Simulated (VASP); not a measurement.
# AlN in VASP: a series of runs

The runs below take AlN through single point, with r2SCAN.

Program: VASP 6.6.1. These are calculated values, not measurements. Logs are shortened: lines on timing, memory, paths and dates and some standing lists are left out, and cuts for length are marked.

### Step 1. The cell of the first run

The cell holds a slab with vacuum, 2 atoms: a = 3.010 Å, b = 3.010 Å, c = 28.000 Å, α = 90.00°, β = 90.00°, γ = 120.00°.

### Step 2. Single point, r2SCAN

The input, POSCAR:

```
AlN
1.0
    3.0100000000      0.0000000000      0.0000000000
   -1.5050000000      2.6067364654      0.0000000000
    0.0000000000      0.0000000000     28.0000000000
Al N
1 1
Direct
    0.3333333333      0.6666666667      0.5127500000
    0.6666666667      0.3333333333      0.4872500000
```

The input, INCAR.step1:

```
PREC = Accurate
ENCUT = 580
ISMEAR = 0
SIGMA = 0.02
LREAL = False
LASPH = True
NELM = 120
LDIPOL = True
IDIPOL = 3
DIPOL = 0.5 0.5 0.500
NBANDS = 11
GGA = PE
ALGO = Normal
EDIFF = 1E-5
LWAVE = True
LCHARG = False
GGA_COMPAT = False
NELMDL = -8
```

The input, INCAR.step2:

```
PREC = Accurate
ENCUT = 580
EDIFF = 1E-6
ISMEAR = 0
SIGMA = 0.02
LREAL = False
LASPH = True
NELM = 120
ALGO = Normal
ISIF = 2
LWAVE = False
LCHARG = False
LDIPOL = True
IDIPOL = 3
DIPOL = 0.5 0.5 0.500
METAGGA = R2SCAN
LMIXTAU = True
NBANDS = 11
ISTART = 1
GGA_COMPAT = False
```

The input, KPOINTS:

```
Automatic mesh
0
Gamma
  9 9 1
```

Potentials or basis: VASP PAW PBE potentials, release 64 (Al, N).

The run is started by

```
$ cat potpaw_PBE.64/Al/POTCAR potpaw_PBE.64/N/POTCAR > POTCAR
$ cp INCAR.step1 INCAR
$ mpirun -np 1 vasp_std > vasp.out
$ cp INCAR.step2 INCAR
$ mpirun -np 1 vasp_std > vasp.out
```

OUTCAR:

```text
PREC = Accurate
   ENCUT = 580
   EDIFF = 1E-6
   ISMEAR = 0
   LREAL = False
   LASPH = True
   NELM = 120
   ISIF = 2
   METAGGA = R2SCAN
   ISTART = 1

 ion  position               nearest neighbor table
   1  0.333  0.667  0.513-   2 1.88   2 1.88   2 1.88
   2  0.667  0.333  0.487-   1 1.88   1 1.88   1 1.88

  LATTYP: Found a hexagonal cell.
 ALAT       =     3.0100000000
 C/A-ratio  =     9.3023255814

  Lattice vectors:

 A1 = (   3.0100000000,   0.0000000000,   0.0000000000)
 A2 = (  -1.5050000000,   2.6067364654,   0.0000000000)
 A3 = (   0.0000000000,   0.0000000000,  28.0000000000)

Analysis of symmetry for initial positions (statically):
=====================================================================
 Subroutine PRICEL returns:
 Original cell was already a primitive cell.

 Routine SETGRP: Setting up the symmetry group for a
 hexagonal supercell.

 Subroutine GETGRP returns: Found  6 space group operations
 (whereof  6 operations were pure point group operations)
 out of a pool of 24 trial point group operations.

The static configuration has the point symmetry C_3v.

Analysis of symmetry for dynamics (positions and initial velocities):
=====================================================================
 Subroutine PRICEL returns:
 Original cell was already a primitive cell.

 Routine SETGRP: Setting up the symmetry group for a
 hexagonal supercell.

 Subroutine GETGRP returns: Found  6 space group operations
 (whereof  6 operations were pure point group operations)
 out of a pool of 24 trial point group operations.

The dynamic configuration has the point symmetry C_3v.

 Subroutine INISYM returns: Found  6 space group operations
 (whereof  6 operations are pure point group operations),
 and found     1 'primitive' translations

----------------------------------------------------------------------------------------

                                     Primitive cell

  volume of cell :     219.6957

  direct lattice vectors                    reciprocal lattice vectors
     3.010000000  0.000000000  0.000000000     0.332225914  0.191810721  0.000000000
    -1.505000000  2.606736465  0.000000000     0.000000000  0.383621441  0.000000000
     0.000000000  0.000000000 28.000000000     0.000000000  0.000000000  0.035714286

  length of vectors
     3.010000000  3.010000000 28.000000000     0.383621441  0.383621441  0.035714286

  position of ions in fractional coordinates (direct lattice)
     0.333333333  0.666666667  0.512750000
     0.666666667  0.333333333  0.487250000

  ion indices of the primitive-cell ions
   primitive index   ion index
                 1           1
                 2           2

----------------------------------------------------------------------------------------

 KPOINTS: Automatic mesh

Automatic generation of k-mesh.
 Grid dimensions read from file:
 generate k-points for:    9    9    1

 Generating k-lattice:

  Cartesian coordinates                     Fractional coordinates (reciprocal lattice)
     0.036913990  0.021312302  0.000000000     0.111111111  0.000000000  0.000000000
     0.000000000  0.042624605  0.000000000     0.000000000  0.111111111  0.000000000
     0.000000000  0.000000000  0.035714286     0.000000000  0.000000000  1.000000000

  Length of vectors
     0.042624605  0.042624605  0.035714286

  Shift w.r.t. Gamma in fractional coordinates (k-lattice)
     0.000000000  0.000000000  0.000000000

 Subroutine IBZKPT returns following result:
 ===========================================

 Found     12 irreducible k-points:

 Following reciprocal coordinates:
            Coordinates               Weight
  0.000000  0.000000  0.000000      1.000000
  0.111111  0.000000  0.000000      6.000000
  0.222222  0.000000  0.000000      6.000000
  0.333333  0.000000  0.000000      6.000000
  0.444444  0.000000  0.000000      6.000000
  0.111111  0.111111  0.000000      6.000000
  0.222222  0.111111  0.000000     12.000000
  0.333333  0.111111  0.000000     12.000000
  0.444444  0.111111  0.000000      6.000000
  0.222222  0.222222  0.000000      6.000000
  0.333333  0.222222  0.000000     12.000000
  0.333333  0.333333  0.000000      2.000000
   k-points           NKPTS =     12   k-points in BZ     NKDIM =     12   number of bands    NBANDS=     11
   number of dos      NEDOS =    301   number of ions     NIONS =      2
   total plane-waves  NPLWV = 129024
   dimension x,y,z NGX =    24 NGY =   24 NGZ =  224
   dimension x,y,z NGXF=    48 NGYF=   48 NGZF=  448
   ions per type =               1   1
   NGX,Y,Z   is equivalent  to a cutoff of  13.26, 13.26, 13.30 a.u.
   NGXF,Y,Z  is equivalent  to a cutoff of  26.51, 26.51, 26.60 a.u.
 SYSTEM =  unknown system
   PREC   = accura    normal or accurate (medium, high low for compatibility)
   ISTART =      1    job   : 0-new  1-cont  2-samecut
   ICHARG =      0    charge: 1-file 2-atom 10-const
   ISPIN  =      1    spin polarized calculation?
[... 27 lines left out ...]
  Fermi-wavevector in a.u.,A,eV,Ry     =   0.542622  1.025407  4.006085  0.294439
  Thomas-Fermi vector in A             =   1.570734
   LORBIT       =      0    0 simple, 1 ext, 2 COOP (PROOUT), +10 PAW based schemes
   METAGGA = R2SCAN    functional components
   LHFCALC =     F    Hartree Fock is set to
   AEXX    =    0.0000 exact exchange contribution
   IVDW    =     0    specifies the selected vdW correction
   LEPSILON=     F    determine dielectric tensor
   LRPA    =     F    only Hartree local field effects (RPA)
 non-spin polarized calculation
 Gauss-broadening in eV      SIGMA  =   0.02
  energy-cutoff  :      580.00
  volume of cell :      219.70
 maximum number of plane-waves:      7008
 NGX is ok and might be reduce to    24
   NGX = 11   NGY = 11   NGZ =109

 number of electron       8.0000000 magnetization

 dipolmoment           0.000000      0.000000     -0.182711 electrons x Angstroem

 Free energy of the ion-electron system (eV)
  ---------------------------------------------------
  ext. energy  EPLUGINS =         0.00000000
  ---------------------------------------------------
  free energy    TOTEN  =       -16.37761629 eV

  energy without entropy =      -16.37761629  energy(sigma->0) =      -16.37761629

 E-fermi :  -4.1685     XC(G=0):  -1.5966

 val. band max:       -4.3345432459   @ k =   0.0000   0.0000   0.0000
 cond. band min:      -3.4849236153   @ k =   0.0000   0.0000   0.0000
 fundamental gap:      0.8496196306
 Fermi energy:        -4.1684629673

 k-point     1 :       0.0000    0.0000    0.0000
  band No.  band energies     occupation
      1     -19.1736      2.00000
      2      -8.4512      2.00000
      3      -4.3345      2.00000
      4      -4.3345      2.00000
      5      -3.4849      0.00000
      6      -0.8809      0.00000
      7      -0.3362      0.00000
      8       0.6364      0.00000
      9       1.9332      0.00000
     10       3.1779      0.00000
     11       3.3410      0.00000

 k-point     2 :       0.1111    0.0000    0.0000
  band No.  band energies     occupation
      1     -19.0244      2.00000
      2      -8.2521      2.00000
      3      -5.0524      2.00000
      4      -4.4599      2.00000
      5      -3.2218      0.00000
      6      -0.6051      0.00000
      7      -0.0579      0.00000
      8       0.9193      0.00000
      9       2.2298      0.00000
     10       3.4754      0.00000
     11       3.6185      0.00000

 k-point     3 :       0.2222    0.0000    0.0000
  band No.  band energies     occupation
      1     -18.6147      2.00000
      2      -7.7837      2.00000
      3      -6.3434      2.00000
      4      -4.7572      2.00000
      5      -2.7126      0.00000
      6       0.2022      0.00000
      7       0.7457      0.00000
      8       1.7252      0.00000
      9       3.0445      0.00000
     10       4.1486      0.00000
     11       4.4135      0.00000
[... 99 lines left out ...]
 k-point    11 :       0.3333    0.2222    0.0000
  band No.  band energies     occupation
      1     -17.4918      2.00000
      2      -8.5673      2.00000
      3      -6.8341      2.00000
      4      -5.2643      2.00000
      5      -1.1379      0.00000
      6       1.1577      0.00000
      7       3.5587      0.00000
      8       4.3332      0.00000
      9       4.8300      0.00000
     10       5.7438      0.00000
     11       6.5608      0.00000

 k-point    12 :       0.3333    0.3333    0.0000
  band No.  band energies     occupation
      1     -17.3784      2.00000
      2      -7.9406      2.00000
      3      -7.9064      2.00000
      4      -5.0325      2.00000
      5      -0.5274      0.00000
      6       0.6465      0.00000
      7       3.0118      0.00000
      8       6.2118      0.00000
      9       6.3268      0.00000
     10       6.4953      0.00000
     11       6.8112      0.00000

------------------------ aborting loop because EDIFF is reached ----------------------------------------

 vacuum level on the upper side and lower side of the slab       (xc-potential included)        -2.067         2.071

  FORCE on cell =-STRESS in cart. coord.  units (eV):
  Direction    XX          YY          ZZ          XY          YZ          ZX
  --------------------------------------------------------------------------------------
  -------------------------------------------------------------------------------------
  Total        0.6609314      0.6609314     -3.2991103      0.0000000      0.0000000      0.0000000
  in kB        4.8199806      4.8199806    -24.0594538      0.0000000      0.0000000      0.0000000
  external PRESSURE =      -4.8064975 kB  Pullay stress =       0.0000000 kB

 VOLUME and BASIS-vectors are now :
 -----------------------------------------------------------------------------
  energy-cutoff  :      580.00
  volume of cell :      219.70
      direct lattice vectors                 reciprocal lattice vectors
     3.010000000  0.000000000  0.000000000     0.332225914  0.191810721  0.000000000
    -1.505000000  2.606736465  0.000000000     0.000000000  0.383621441  0.000000000
     0.000000000  0.000000000 28.000000000     0.000000000  0.000000000  0.035714286

 POSITION                                       TOTAL-FORCE (eV/Angst)
 -----------------------------------------------------------------------------------
     -0.00000      1.73782     14.35700        -0.000000      0.000000     -4.629073
      1.50500      0.86891     13.64300         0.000000     -0.000000      4.629073
 -----------------------------------------------------------------------------------
    total drift:                                0.000000     -0.000001     -0.000269

  FREE ENERGIE OF THE ION-ELECTRON SYSTEM (eV)
  ---------------------------------------------------
  free  energy   TOTEN  =       -16.3776162863 eV

  energy  without entropy=      -16.3776162863  energy(sigma->0) =      -16.37761629

 vacuum level on the upper side and lower side of the slab        -0.988         3.226
```

Run time: 6.6 min. Hardware: 1 thread of Intel Xeon (Emerald Rapids), shared host; peak memory 0.4 GiB.

Results:

```
Free energy            : -16.3776 eV
Largest force          : 4.629 eV/Å
Band gap on the k mesh : 0.85 eV
```

Forces on the atoms (eV/Å):
```
Al   0.000  0.000 -4.629
N    0.000  0.000  4.629
```

Levels at points of the mesh, in eV from the valence-band top:
| k point | band 1 | band 2 | band 3 | band 4 | band 5 | band 6 | band 7 | band 8 | band 9 |
| --- | --- | --- | --- | --- | --- | --- | --- | --- | --- |
| (0.00, 0.00, 0.00) | -14.84 | -4.12 | 0.00 | 0.00 | 0.85 | 3.45 | 4.00 | 4.97 | 6.27 |

Caveat: the PAW data sets were made with another functional, which shifts forces and pressure a little.

### Step 3. Single point, r2SCAN

This run uses another cell than the first one.

The input, POSCAR:

```
AlN
1.0
    3.1100000000      0.0000000000      0.0000000000
   -1.5550000000      2.6933390058      0.0000000000
    0.0000000000      0.0000000000     28.0000000000
Al N
1 1
Direct
    0.3333333333      0.6666666667      0.5101964286
    0.6666666667      0.3333333333      0.4898035714
```

The input, INCAR.step1:

```
ALGO = Normal
DIPOL = 0.5 0.5 0.500
EDIFF = 1E-5
ENCUT = 580
GGA = PE
GGA_COMPAT = F
IDIPOL = 3
ISMEAR = 0
LASPH = T
LCHARG = F
LDIPOL = T
LREAL = F
LWAVE = T
NBANDS = 11
NELM = 120
NELMDL = -8
PREC = Accurate
SIGMA = 0.02
```

The input, INCAR.step2:

```
ALGO = Normal
DIPOL = 0.5 0.5 0.500
EDIFF = 1E-6
ENCUT = 580
GGA_COMPAT = F
IDIPOL = 3
ISIF = 2
ISMEAR = 0
ISTART = 1
LASPH = T
LCHARG = T
LDIPOL = T
LELF = T
LMIXTAU = T
LREAL = F
LVACPOTAV = T
LVHAR = T
LWAVE = F
METAGGA = R2SCAN
NBANDS = 11
NELM = 120
PREC = Accurate
SIGMA = 0.02
```

The input, KPOINTS:

```
k-points
0
Gamma
  9 9 1
```

Potentials or basis: VASP PAW PBE potentials, release 64 (Al, N).

The run is started by

```
$ cat potpaw_PBE.64/Al/POTCAR potpaw_PBE.64/N/POTCAR > POTCAR
$ cp INCAR.step1 INCAR
$ mpirun -np 1 vasp_std > vasp.out
$ cp INCAR.step2 INCAR
$ mpirun -np 1 vasp_std > vasp.out
```

It took 1.9 min on 1 thread of Intel Xeon 8481C, shared host; peak memory 0.41 GiB.

It converged, with:

```yaml
Free_energy: -16.9549 eV
Largest_force: 3.806 eV/Å
Band_gap_on_the_k_mesh: 1.87 eV
```

Forces in eV/Å, atoms in the order of the input:
```
Al   0.000  0.000 -3.806
N    0.000  0.000  3.806
```

Levels at points of the mesh, in eV from the valence-band top:
```tsv
k point	band 1	band 2	band 3	band 4	band 5	band 6	band 7	band 8
(0.00, 0.00, 0.00)	-14.20	-2.99	0.00	0.00	1.87	4.26	4.79	5.72
```

Caveat: the PAW data sets were made with another functional, which shifts forces and pressure a little.

### Step 4. Single point, r2SCAN

This run uses another cell than the first one.

The input, POSCAR:

```
AlN
1.0
    2.9100000000      0.0000000000      0.0000000000
   -1.4550000000      2.5201339250      0.0000000000
    0.0000000000      0.0000000000     28.0000000000
Al N
1 1
Direct
    0.3333333333      0.6666666667      0.5051071429
    0.6666666667      0.3333333333      0.4948928571
```

The input, INCAR.step1:

```
PREC = Accurate
ENCUT = 580
ISMEAR = 0
SIGMA = 0.02
LREAL = False
LASPH = True
NELM = 120
LDIPOL = True
IDIPOL = 3
DIPOL = 0.5 0.5 0.500
NBANDS = 11
GGA = PE
ALGO = Normal
EDIFF = 1E-5
LWAVE = True
LCHARG = False
GGA_COMPAT = False
NELMDL = -8
```

The input, INCAR.step2:

```
PREC = Accurate
ENCUT = 580
EDIFF = 1E-6
ISMEAR = 0
SIGMA = 0.02
LREAL = False
LASPH = True
NELM = 120
ALGO = Normal
ISIF = 2
LWAVE = False
LCHARG = False
LDIPOL = True
IDIPOL = 3
DIPOL = 0.5 0.5 0.500
METAGGA = R2SCAN
LMIXTAU = True
NBANDS = 11
ISTART = 1
GGA_COMPAT = False
```

The input, KPOINTS:

```
regular mesh
0
Gamma
  9 9 1
```

The run is started by

```
$ cat potpaw_PBE.64/Al/POTCAR potpaw_PBE.64/N/POTCAR > POTCAR
$ cp INCAR.step1 INCAR
$ mpirun -np 1 vasp_std > vasp.out
$ cp INCAR.step2 INCAR
$ mpirun -np 1 vasp_std > vasp.out
```

Run time: 5 min. Hardware: 1 thread of Intel Xeon (Emerald Rapids), shared host; peak memory 0.4 GiB.

The run converged. Its results:

```yaml
Free_energy: -17.3133 eV
Largest_force: 1.197 eV/Å
Band_gap_on_the_k_mesh: 2.85 eV (least direct gap 3.07 eV)
```

Forces on the atoms (eV/Å):
```
Al   0.000  0.000 -1.197
N    0.000  0.000  1.197
```

Levels at points of the mesh, in eV from the valence-band top:
| k point | band 1 | band 2 | band 3 | band 4 | band 5 | band 6 | band 7 | band 8 |
| --- | --- | --- | --- | --- | --- | --- | --- | --- |
| (0.00, 0.00, 0.00) | -14.99 | -2.92 | -0.23 | -0.23 | 2.85 | 4.66 | 5.23 | 6.10 |

Caveat: the PAW data sets were made with another functional, which shifts forces and pressure a little.

### Step 5. Single point, r2SCAN

The input, POSCAR:

```
AlN
1.0
    3.0100000000      0.0000000000      0.0000000000
   -1.5050000000      2.6067364654      0.0000000000
    0.0000000000      0.0000000000     28.0000000000
Al N
1 1
Direct
    0.3333333333      0.6666666667      0.5025535714
    0.6666666667      0.3333333333      0.4974464286
```

The input, INCAR.step1:

```
ALGO = Normal
DIPOL = 0.5 0.5 0.500
EDIFF = 1E-5
ENCUT = 580
GGA = PE
GGA_COMPAT = False
IDIPOL = 3
ISMEAR = 0
LASPH = True
LCHARG = False
LDIPOL = True
LREAL = False
LWAVE = True
NBANDS = 11
NELM = 120
NELMDL = -8
PREC = Accurate
SIGMA = 0.02
```

The input, INCAR.step2:

```
ALGO = Normal
DIPOL = 0.5 0.5 0.500
EDIFF = 1E-6
ENCUT = 580
GGA_COMPAT = False
IDIPOL = 3
ISIF = 2
ISMEAR = 0
ISTART = 1
LASPH = True
LCHARG = True
LDIPOL = True
LELF = True
LMIXTAU = True
LREAL = False
LVACPOTAV = True
LVHAR = True
LWAVE = False
METAGGA = R2SCAN
NBANDS = 11
NELM = 120
PREC = Accurate
SIGMA = 0.02
```

The input, KPOINTS:

```
k-points
0
Gamma
  9 9 1
```

The run is started by

```
$ cat potpaw_PBE.64/Al/POTCAR potpaw_PBE.64/N/POTCAR > POTCAR
$ cp INCAR.step1 INCAR
$ mpirun -np 1 vasp_std > vasp.out
$ cp INCAR.step2 INCAR
$ mpirun -np 1 vasp_std > vasp.out
```

Run time: 2.8 min. Hardware: 1 thread of Intel Xeon 8481C, shared host; peak memory 0.4 GiB.

It converged, with:

| Property | Result |
| --- | --- |
| Free energy | -17.8560 eV |
| Largest force | 0.811 eV/Å |
| Band gap on the k mesh | 3.40 eV (least direct gap 3.93 eV) |

Forces in eV/Å, atoms in the order of the input:
```
Al   0.000  0.000 -0.811
N    0.000  0.000  0.811
```

Levels at points of the mesh, in eV from the valence-band top:
```
           k point  band 2  band 3  band 4  band 5  band 6  band 7
(0.00, 0.00, 0.00)   -2.56   -0.53   -0.53    3.40    5.14    5.57
```

Caveat: the PAW data sets were made with another functional, which shifts forces and pressure a little.

### Step 6. Single point, r2SCAN

This run uses another cell than the first one.

The input, POSCAR:

```
AlN
1.0
    2.9100000000      0.0000000000      0.0000000000
   -1.4550000000      2.5201339250      0.0000000000
    0.0000000000      0.0000000000     28.0000000000
Al N
1 1
Direct
    0.3333333333      0.6666666667      0.5101964286
    0.6666666667      0.3333333333      0.4898035714
```

The input, INCAR.step1:

```
SYSTEM = AlN
  PREC = Accurate
  ENCUT = 580
  ISMEAR = 0
  SIGMA = 0.02
  LREAL = .False.
  LASPH = .True.
  NELM = 120
  LDIPOL = .True.
  IDIPOL = 3
  DIPOL = 0.5 0.5 0.500
  NBANDS = 11
  GGA = PE
  ALGO = Normal
  EDIFF = 1E-5
  LWAVE = .True.
  LCHARG = .False.
  GGA_COMPAT = .False.
  NELMDL = -8
```

The input, INCAR.step2:

```
SYSTEM = AlN
  PREC = Accurate
  ENCUT = 580
  EDIFF = 1E-6
  ISMEAR = 0
  SIGMA = 0.02
  LREAL = .False.
  LASPH = .True.
  NELM = 120
  ALGO = Normal
  ISIF = 2
  LWAVE = .False.
  LCHARG = .False.
  LDIPOL = .True.
  IDIPOL = 3
  DIPOL = 0.5 0.5 0.500
  METAGGA = R2SCAN
  LMIXTAU = .True.
  NBANDS = 11
  ISTART = 1
  GGA_COMPAT = .False.
```

The input, KPOINTS:

```
regular mesh
0
Gamma
  9 9 1
  0 0 0
```

Potentials or basis: VASP PAW PBE potentials, release 64 (Al, N).

The run is started by

```
$ cat potpaw_PBE.64/Al/POTCAR potpaw_PBE.64/N/POTCAR > POTCAR
$ cp INCAR.step1 INCAR
$ mpirun -np 1 vasp_std > vasp.out
$ cp INCAR.step2 INCAR
$ mpirun -np 1 vasp_std > vasp.out
```

Wall time 3.5 min (1 thread of Intel Xeon 8481C, shared host); peak memory 0.4 GiB.

Results (log left out):

```
Free energy            : -16.7401 eV
Largest force          : 2.968 eV/Å
Band gap on the k mesh : 1.35 eV
```

Forces on the atoms (eV/Å):
```
Al   0.000  0.000 -2.968
N    0.000  0.000  2.968
```

Levels at points of the mesh, in eV from the valence-band top:
```tsv
k point	band 1	band 2	band 3	band 4	band 5	band 6	band 7	band 8
(0.00, 0.00, 0.00)	-15.16	-3.81	0.00	0.00	1.35	3.75	4.31	5.28
```

Caveat: the PAW data sets were made with another functional, which shifts forces and pressure a little.

### Step 7. Overview

| cell | gap on the mesh (eV) | largest force (eV/Å) |
| --- | --- | --- |
| a = 3.010, b = 3.010, c = 28.000 Å, angles 90.0, 90.0, 120.0°, 2 atoms, atomic positions A | 0.85 | 4.63 |
| a = 3.110, b = 3.110, c = 28.000 Å, angles 90.0, 90.0, 120.0°, 2 atoms, atomic positions B | 1.87 | 3.81 |
| a = 2.910, b = 2.910, c = 28.000 Å, angles 90.0, 90.0, 120.0°, 2 atoms, atomic positions C | 2.85 | 1.20 |
| a = 3.010, b = 3.010, c = 28.000 Å, angles 90.0, 90.0, 120.0°, 2 atoms, atomic positions D | 3.40 | 0.81 |
| a = 2.910, b = 2.910, c = 28.000 Å, angles 90.0, 90.0, 120.0°, 2 atoms, atomic positions B | 1.35 | 2.97 |

Alike in all rows: task single point; level r2SCAN; potentials or basis VASP PAW PBE potentials, release 64 (Al, N); no spin polarisation; k mesh 9 × 9 × 1; cutoff (eV) 580; smearing gaussian 0.02 eV.

Caveats: the PAW data sets were made with another functional, which shifts forces and pressure a little.

Absolute energies hang on the potentials; compare differences alone.
